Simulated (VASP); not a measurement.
Input of a VASP 6.6.1 run:

Contents of INCAR:

```
SYSTEM = Be
ALGO = Normal
EDIFF = 1E-7
EDIFFG = -0.02
ENCUT = 600
GGA = PE
GGA_COMPAT = .False.
IBRION = 2
ISIF = 3
ISMEAR = -1
LASPH = .True.
LCHARG = .False.
LREAL = .False.
LWAVE = .False.
NELM = 120
NELMIN = 4
NSW = 50
PREC = Accurate
SIGMA = 0.05
```

File KPOINTS:

```
k-points
0
Gamma
  21 21 11
  0 0 0
```

Contents of POSCAR:

```
Be
1.0
    2.2500000000      0.0000000000      0.0000000000
   -1.1250000000      1.9485571585      0.0000000000
    0.0000000000      0.0000000000      3.6742500000
Be
2
Direct
    0.3333333333      0.6666666667      0.2500000000
    0.6666666667      0.3333333333      0.7500000000
```

Potentials or basis: VASP PAW PBE potentials, release 64 (Be).

Launch:

```console
$ cat potpaw_PBE.64/Be/POTCAR > POTCAR
$ mpirun -np 1 vasp_std > vasp.out
```

(1) Estimate the relaxed volume.

(2) Predict the relaxed cell.

(3) Estimate the space group after relaxing (to 0.1 Å).

(4) Estimate the band gap on the k mesh.

Results:

(1) 7.90 Å³/atom.

(2) a = 2.261 Å, b = 2.261 Å, c = 3.568 Å, α = 90.00°, β = 90.00°, γ = 120.00°.

(3) P6_3/mmc (No. 194).

(4) zero (bands 2 and 3 overlap by 2.06 eV).

Cost: the PBE cell relaxation behind this (2 atoms in its input) needed 62 s of wall time on one MPI rank of Intel Xeon 8481C. The host was shared with other jobs, which can slow a run.
